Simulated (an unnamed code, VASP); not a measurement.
# W2C5F in VASP and in the unnamed code

INCAR

```
SYSTEM = W2C5F
PREC     = Accurate       ! precision mode
ENCUT    = 600            ! plane-wave cutoff, eV
EDIFF    = 1E-6           ! SCF threshold, eV
ISMEAR   = 0              ! smearing method
SIGMA    = 0.1            ! smearing width, eV
LREAL    = .FALSE.        ! projectors in reciprocal space
LASPH    = .TRUE.         ! aspherical terms in the spheres
NELM     = 60             ! most SCF steps
ALGO     = Normal         ! electronic algorithm
ISIF     = 3              ! what is computed and relaxed
LWAVE    = .FALSE.        ! write WAVECAR
LCHARG   = .FALSE.        ! write CHGCAR
GGA      = PE             ! functional
IBRION   = 2              ! ionic algorithm
NSW      = 90             ! ionic steps
EDIFFG   = -0.04          ! ionic threshold
```

File KPOINTS:

```
regular mesh
0
G
  6 6 2
  0 0 0
```

POSCAR

```
W2C5F
1.0
    3.5979127300      0.0000000000      0.0000000000
    0.0000000000      3.5979127300      0.0000000000
    0.0000000000      0.0000000000      7.8885121400
W C F
2 5 1
Direct
    0.0000000000      0.0000000000      0.0000000000
    0.5000000000      0.5000000000      0.5000000000
    0.0000000000      0.5000000000      0.2623090100
    0.5000000000      0.0000000000      0.7376909900
    0.5000000000      0.0000000000      0.2623090100
    0.0000000000      0.5000000000      0.7376909900
    0.5000000000      0.5000000000      0.0000000000
    0.0000000000      0.0000000000      0.5000000000
```

Input for the unnamed code:

```yaml
crystal:
  lattice:
    - [3.59791273, 0.0, 0.0]
    - [0.0, 3.59791273, 0.0]
    - [0.0, 0.0, 7.88851214]
  atoms:
    - { symbol: W, position: [0.0, 0.0, 0.0] }
    - { symbol: W, position: [0.5, 0.5, 0.5] }
    - { symbol: C, position: [0.0, 0.5, 0.26230901] }
    - { symbol: C, position: [0.5, 0.0, 0.73769099] }
    - { symbol: C, position: [0.5, 0.0, 0.26230901] }
    - { symbol: C, position: [0.0, 0.5, 0.73769099] }
    - { symbol: C, position: [0.5, 0.5, 0.0] }
    - { symbol: F, position: [0.0, 0.0, 0.5] }
basis:
  ecutwfc: 420
kpoints:
  mp_grid: { grid: [6, 6, 2] }
hamiltonian:
  xc: pbe
scf:
  occupations: { method: gaussian, width: 0.1 }
  lower_state_search: "off"
output:
  forces: true
  stress: true
  eigenvalues: true
relax:
  adjacent_minimum: "off"
  f_tol: 0.04
  max_steps: 70
  cell: { stress_tol: 0.4 }
```

Change from the starting cell: species swapped into the Al5CuMo2 type (P4/mmm, No. 123).

Alike in both runs: task relaxation of cell and atoms; functional PBE; k mesh 6 × 6 × 2; occupations gaussian, width 0.1 eV; no spin polarisation.

|  | VASP | unnamed code |
| --- | --- | --- |
| version | VASP 6.6.1 | unnamed code |
| potentials or method | VASP PAW PBE potentials, release 64 (W_sv, C, F) | scalar-relativistic, plane waves, PAW |
| plane-wave cutoff (eV) | 600 | 420 |
| valence electrons in the cell | 55 | 55 |

|  | VASP | unnamed code | unnamed code less VASP |
| --- | --- | --- | --- |
| gap on the k mesh at the Fermi level, each at its own relaxed structure (eV) | none | none | - |
| relaxed volume (Å³/atom) | 8.73 | 8.71 | -0.025 |
| relaxed length of the cell vector where the two differ most in proportion (Å) | 3.163 | 3.155 | -0.0075 |

A gap of «none» marks a metal or a gap that the smearing closes.

The k mesh is coarse, so the values compare programs but aren't converged. Neither program's run includes spin-orbit coupling. Noted on VASP's run: the volume moved by over 15 %.

Run times:

|  | VASP | unnamed code |
| --- | --- | --- |
| wall time | not given | 40 s |
| run on | 1 core | 1 thread |
| processor | Intel Xeon Platinum 8375C (Ice Lake) | Arm Neoverse V1 |
| launch command | `mpirun -np 1 vasp_std > vasp.out` | `dft run input.yaml --threads 1 --pin off --max-ram 2560MiB --backend cpu --events-out ev --progress --plain --runs-dir out` |

Each run was timed once on a host shared with other jobs, which can slow it. The unnamed code's time covers its whole relaxation, of 8 steps. The unnamed code was a development build.
